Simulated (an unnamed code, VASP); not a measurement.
**One calculation of ZrO2, two programs**

```
Zr O
1.0
     3.59610    0.00000    0.00000
     0.00000    3.59610    0.00000
     0.00000    0.00000    5.07346
Zr O
2 4
Cartesian
  0.0000 0.0000 0.0000
  1.7980 1.7980 2.5367
  0.0000 1.7980 1.0207
  0.0000 1.7980 3.5575
  1.7980 0.0000 1.5160
  1.7980 0.0000 4.0527
```

Change from the starting cell: z stretched by -2 %, ions relaxed.

Alike in both runs: task relaxation of the atoms; functional PBE; k mesh 8 × 8 × 6; occupations fermi-dirac, width 0.02 eV; no spin polarisation.

|  | VASP | unnamed code |
| --- | --- | --- |
| version | VASP 6.6.1 | unnamed code |
| potentials or method | VASP PAW PBE potentials, release 64 (Zr_sv, O) | plane-wave PAW, scalar-relativistic |
| plane-wave cutoff (eV) | 520 | 420 |
| valence electrons in the cell | 48 | 48 |

The unnamed code gave:

- gap on the k mesh at the Fermi level, each at its own relaxed structure (eV): 3.84

Task: What did VASP give for the same quantities?

Result: gap on the k mesh at the Fermi level, each at its own relaxed structure (eV): 3.83.

The unnamed code's warnings: stress scf threshold loose.

Wall times: unnamed code, 12 s on one thread. They ran on Intel Xeon 6975P-C (Granite Rapids). The times give a sense of scale, and aren't a controlled comparison. The hosts were shared, and the unnamed code was a development build.
